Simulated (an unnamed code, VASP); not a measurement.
**KLu2Al3: VASP beside the unnamed code**

```
K Lu Al
1.0
     6.24190    0.00000    0.00000
    -3.12095    5.40564    0.00000
     0.00000    0.00000    4.90197
K Lu Al
1 2 3
Cartesian
  0.0000 0.0000 0.0000
  0.0000 3.6038 0.0000
  3.1209 1.8019 0.0000
  3.1209 0.0000 2.4510
  1.5605 2.7028 2.4510
  -1.5605 2.7028 2.4510
```

Change from the starting cell: species swapped into the LaAl2Ag3 type (P6/mmm, No. 191).

Alike in both runs: functional PBE; k mesh 6 × 6 × 8; occupations gaussian, width 0.1 eV; no spin polarisation.

The unnamed code relaxed the structure, and its values are those at the end. VASP's run is a single point on that final structure, the one shown.

|  | VASP | unnamed code |
| --- | --- | --- |
| version | VASP 6.6.1 | unnamed code |
| potentials or method | VASP PAW PBE potentials, release 64 (K_sv, Lu, Al) | scalar-relativistic, plane waves, PAW |
| plane-wave cutoff (eV) | 600 | 420 |
| valence electrons in the cell | 68 | 68 |

The unnamed code gave:

```
gap on the k mesh at the Fermi level (eV) : none
pressure (GPa)                            : 0.0
```

**Question.** Estimate VASP's values.

**Answer.** gap on the k mesh at the Fermi level (eV): none; pressure (GPa): 0.1.

A gap of «none» marks a metal or a gap that the smearing closes. The functional is the same, so the differences come from potentials, cutoffs and numerics.

Neither program's run includes spin-orbit coupling.

How long it took:

- unnamed code: 136 s of wall time on 1 thread of an Arm Neoverse N1, started by `dft run input.yaml --threads 1 --pin off --max-ram 2560MiB --backend cpu --events-out ev --progress --plain --runs-dir out`.

Each time is that of a single run on a shared host, so it is rough. The unnamed code's time covers its whole relaxation, of 4 steps. The unnamed code was a development build. These times show the scale of the cost.
